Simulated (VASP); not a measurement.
Here is a VASP 6.6.1 calculation.

INCAR

```
ALGO     = Normal         # electronic algorithm
EDIFF    = 1E-8           # SCF threshold, eV
ENCUT    = 500            # plane-wave cutoff, eV
GGA      = PE             # functional
GGA_COMPAT= False        
IBRION   = 8              # ionic algorithm
ISIF     = 2              # what is computed and relaxed
ISMEAR   = 0              # smearing method
LASPH    = True           # aspherical terms in the spheres
LCHARG   = True           # write CHGCAR
LEPSILON = True           # dielectric tensor by DFPT
LREAL    = False          # projectors in reciprocal space
LWAVE    = False          # write WAVECAR
NELM     = 120            # most SCF steps
NSW      = 1              # ionic steps
PREC     = Accurate       # precision mode
SIGMA    = 0.01           # smearing width, eV
```

The input KPOINTS:

```
k-points
0
Gamma
  8 8 8
```

File POSCAR:

```
GaP
1.0
    0.0000000000      2.7525584772      2.7525584772
    2.7525584772      0.0000000000      2.7525584772
    2.7525584772      2.7525584772      0.0000000000
Ga P
1 1
Direct
    0.0000000000      0.0000000000      0.0000000000
    0.7500000000      0.7500000000      0.7500000000
```

Potentials or basis: VASP PAW PBE potentials, release 64 (Ga_d, P).

Launch:

```sh
$ cat potpaw_PBE.64/Ga_d/POTCAR potpaw_PBE.64/P/POTCAR > POTCAR
$ mpirun -np 1 vasp_std > vasp.out
```

**Question.** What does it give for the electronic dielectric tensor (diagonal)?

**Answer.** 11.60.

**Question.** Predict the Born charges (mean of the diagonal).

**Answer.** Ga +2.28; P -2.28 e.

**Question.** Predict the highest phonon frequency at Γ, LO-TO splitting left out.

**Answer.** 344 cm⁻¹.

Born effective charge tensors (e):
atom 1, Ga
```
2.28 0.00 0.00
0.00 2.28 0.00
0.00 0.00 2.28
```
atom 2, P
```
-2.28  0.00  0.00
 0.00 -2.28  0.00
 0.00  0.00 -2.28
```

Cost: the PBE phonon run behind this needed 11 min (wall time) on one MPI rank of Intel Xeon 8481C. The host was shared with other jobs, which can slow a run.
